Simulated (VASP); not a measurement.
Wanted: the native input for a VASP 6.6.1 run.

- Task: single point
- Functional: PBE
- Potentials or basis: VASP PAW PBE potentials, release 64 (Ge_d, Ga_d, N)
- Cutoff: 520 eV
- k mesh: 1 × 1 × 1, shifted
- Occupations: gaussian, width 0.01 eV
- Spin: collinear spin
- Fixed moment: 2 μB
- Dipole correction: no
- Further INCAR settings: LREAL = Auto; ALGO = Normal; EDIFF = 1e-06; NBANDS = 163

The structure of Ga14GeN16 (a cell with a defect) lies in POSCAR:

```
Ga14GeN16
1.0
    6.4372426900      0.0000000000      0.0000000000
   -3.2186213500      5.5748157000      0.0000000000
    0.0000000000      0.0000000000     10.4870679900
Ge Ga N
1 14 16
Direct
    0.3333333300      0.1666666700      0.2495684300
    0.1666666700      0.3333333300      0.4995684300
    0.3333333300      0.1666666700      0.7495684300
    0.1666666700      0.3333333300      0.9995684300
    0.3333333300      0.6666666700      0.2495684300
    0.1666666700      0.8333333300      0.4995684300
    0.3333333300      0.6666666700      0.7495684300
    0.1666666700      0.8333333300      0.9995684300
    0.8333333300      0.1666666700      0.2495684300
    0.8333333300      0.1666666700      0.7495684300
    0.6666666700      0.3333333300      0.9995684300
    0.8333333300      0.6666666700      0.2495684300
    0.6666666700      0.8333333300      0.4995684300
    0.8333333300      0.6666666700      0.7495684300
    0.6666666700      0.8333333300      0.9995684300
    0.3333333300      0.1666666700      0.4379315700
    0.1666666700      0.3333333300      0.1879315700
    0.3333333300      0.1666666700      0.9379315700
    0.1666666700      0.3333333300      0.6879315700
    0.3333333300      0.6666666700      0.4379315700
    0.1666666700      0.8333333300      0.1879315700
    0.3333333300      0.6666666700      0.9379315700
    0.1666666700      0.8333333300      0.6879315700
    0.8333333300      0.1666666700      0.4379315700
    0.6666666700      0.3333333300      0.1879315700
    0.8333333300      0.1666666700      0.9379315700
    0.6666666700      0.3333333300      0.6879315700
    0.8333333300      0.6666666700      0.4379315700
    0.6666666700      0.8333333300      0.1879315700
    0.8333333300      0.6666666700      0.9379315700
    0.6666666700      0.8333333300      0.6879315700
```

The input as run:

INCAR

```
SYSTEM = Ga14GeN16
PREC     = Accurate       ! precision mode
ENCUT    = 520            ! plane-wave cutoff, eV
EDIFF    = 1E-6           ! SCF threshold, eV
ISMEAR   = 0              ! smearing method
SIGMA    = 0.01           ! smearing width, eV
LREAL    = Auto         
LASPH    = .True.         ! aspherical terms in the spheres
NELM     = 200            ! most SCF steps
ALGO     = Normal         ! electronic algorithm
ISIF     = 2              ! what is computed and relaxed
LWAVE    = .False.        ! write WAVECAR
LCHARG   = .False.        ! write CHGCAR
ISPIN    = 2              ! spin polarisation
MAGMOM   = 0 0 0 0 0 0 0 0 0 0 0 0 0 0 0 0.23 0.01 0.02 0 0 0 0 0 0.52 0 0.03 0.43 0.43 0.01 0.02 0 ! initial moments
LORBIT   = 11             ! projections on sites
NUPDOWN  = 2.0            ! fixed moment
GGA      = PE             ! functional
NBANDS   = 163            ! bands
GGA_COMPAT= .False.
```

KPOINTS

```
Automatic mesh
0
Gamma
  1 1 1
  0.25 0.25 0.25
```

Potentials or basis: VASP PAW PBE potentials, release 64 (Ge_d, Ga_d, N).

Command:

```bash
$ cat potpaw_PBE.64/Ge_d/POTCAR potpaw_PBE.64/Ga_d/POTCAR potpaw_PBE.64/N/POTCAR > POTCAR
$ mpirun -np 1 vasp_std > vasp.out
```

Results of the run:

```
Pressure                                              : -2.4 GPa
Largest force                                         : 1.964 eV/Å
Net moment                                            : 2.00 μB per cell
Site moments                                          : Ge +0.00; Ga -0.00, +0.00 (each value once); N +0.24, +0.00, +0.02, -0.00, +0.38, +0.35, +0.01 (each value once) μB
Valence electrons inside the program's atomic spheres : Ge 12.39; Ga 11.80, 11.81, 11.82 (each value once); N 3.61, 3.72, 3.71, 3.60 (each value once)
```

Caveat: the k points lie up to 0.56 Å⁻¹ apart; the total moment is fixed, so each spin has its own Fermi level and the state may be an excited one.

Run time: 27 min on 1 thread of AMD EPYC 7R13 Processor (Zen 3), with other jobs on the host, peak memory 0.83 GiB.
